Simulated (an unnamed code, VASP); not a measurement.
**One calculation of WS2, two programs**

```xyz
6
Lattice="3.1819 0.0000 0.0000 -1.5910 2.7556 0.0000 0.0000 0.0000 13.0609" Properties=species:S:1:pos:R:3 pbc="T T T"
W     0.0000    1.8371    3.2652
W     1.5910    0.9185    9.7957
S     0.0000    1.8371    8.2361
S     1.5910    0.9185    1.7056
S     0.0000    1.8371   11.3552
S     1.5910    0.9185    4.8248
```

Alike in both runs: task single point; functional r2SCAN; k mesh 12 × 12 × 4; occupations gaussian, width 0.02 eV; no spin polarisation.

|  | VASP | unnamed code |
| --- | --- | --- |
| version | VASP 6.6.1 | unnamed code |
| potentials or method | VASP PAW PBE potentials, release 64 (W_sv, S) | scalar-relativistic, plane waves, PAW |
| plane-wave cutoff (eV) | 520 | 500 |
| valence electrons in the cell | 52 | 52 |

```csv
,VASP,unnamed code,unnamed code less VASP
gap on the k mesh at the Fermi level (eV),1.38,1.37,-0.009
least direct gap on the mesh (eV),1.88,1.87,-0.004
pressure (GPa),0.1,0.0,-0.18
rms of the force components (eV/Å),0.008,0.002,-0.0058
```

VASP's potentials were made for PBE, not for r2SCAN. Atom by atom the forces differ by 0.010 eV/Å (rms over components).

Neither program's run includes spin-orbit coupling.

How long it took:

|  | VASP | unnamed code |
| --- | --- | --- |
| wall time | not given | 81 s |
| run on | 1 core | 2 threads |
| processor | AMD EPYC 9R45 (Zen 5) | Arm Neoverse V1 |
| launch command | `mpirun -np 1 vasp_std > vasp.out` | `dft run input.yaml --threads 2 --pin off --max-ram 5120MiB --backend cpu --events-out ev --progress --plain --runs-dir out` |

Each run was timed once on a shared host, so it is rough. A run may also have computed things that aren't shown. The unnamed code was a development build. These times show the scale of the cost.
